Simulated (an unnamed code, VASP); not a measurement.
## One calculation of Co, two programs

```
CELL_PARAMETERS angstrom
0.00000 2.46343 2.46343
2.46343 0.00000 2.46343
2.46343 2.46343 0.00000
ATOMIC_POSITIONS crystal
Co 0.12500 0.12500 0.12500
Co 0.87500 0.87500 0.87500
```

Alike in both runs: task relaxation of cell and atoms; functional RPBE; k mesh 11 × 11 × 11; occupations fermi-dirac, width 0.05 eV; collinear spin.

```csv
,VASP,unnamed code
version,VASP 6.6.1,unnamed code
potentials or method,"VASP PAW PBE potentials, release 64 (Co)","plane waves (420 eV) with PAW, scalar-relativistic"
plane-wave cutoff (eV),600,420
valence electrons in the cell,18,34
```

The unnamed code gave:

| Property | Result |
| --- | --- |
| net moment per atom (μB) | 1.76 |
| size of the moment on the site where the two differ most (μB) | 1.79 |
| relaxed volume (Å³/atom) | 16.97 |
| relaxed length of the cell vector where the two differ most in proportion (Å) | 3.634 |

Q: Estimate VASP's values.

A: net moment per atom (μB): 1.74; size of the moment on the site where the two differ most (μB): 1.75; relaxed volume (Å³/atom): 16.87; relaxed length of the cell vector where the two differ most in proportion (Å): 3.627.

VASP's potentials were made for PBE, not for RPBE. Site moments also hang on the region over which each program counts them. VASP's potentials hold 18 valence electrons a cell and the unnamed code's 34, so a difference there can come from the potentials and not from the codes.
